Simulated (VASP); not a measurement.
Runs of VASP 6.6.1 on Na. The structure is that of space group Fd-3m (No. 227), or close to it. The cells are those of the table. This isn't the form of Na at room conditions, which is bcc.

```csv
task,cell,gap on the mesh (eV),pressure (GPa)
single point,"a = 5.356 Å, angles 60.0°, 2 atoms",none,0.0
single point,"a = 5.461 Å, angles 60.0°, 2 atoms",none,-0.1
single point,"a = 5.320 Å, angles 60.0°, 2 atoms",none,0.1
electric field gradients,"a = 5.356 Å, angles 60.0°, 2 atoms",none,0.0
single point,"a = 5.392 Å, angles 60.0°, 2 atoms",none,-0.1
electric field gradients,"a = 5.461 Å, angles 60.0°, 2 atoms",none,-0.2
electric field gradients,"a = 5.320 Å, angles 60.0°, 2 atoms",none,0.1
single point,"a = 5.248 Å, angles 60.0°, 2 atoms",none,(a)
```

Alike in all rows: level PBE; potentials or basis VASP PAW PBE potentials, release 64 (Na_pv); no spin polarisation; k mesh 10 × 10 × 10; cutoff (eV) 520; smearing fermi-dirac 0.03 eV.

Problem. Estimate the missing entries.

Solution. (a) 0.2.

A gap of «none» marks levels without a gap at the run's occupations.

Timing: 8 timed runs behind this (inputs of 2 atoms) took 27 s to 1.9 min of wall time each (median 48 s), on one MPI rank of various AMD EPYC and Intel Xeon processors. Launch command: `mpirun -np 1 vasp_std > vasp.out`. The hosts were shared with other jobs, which can slow a run.
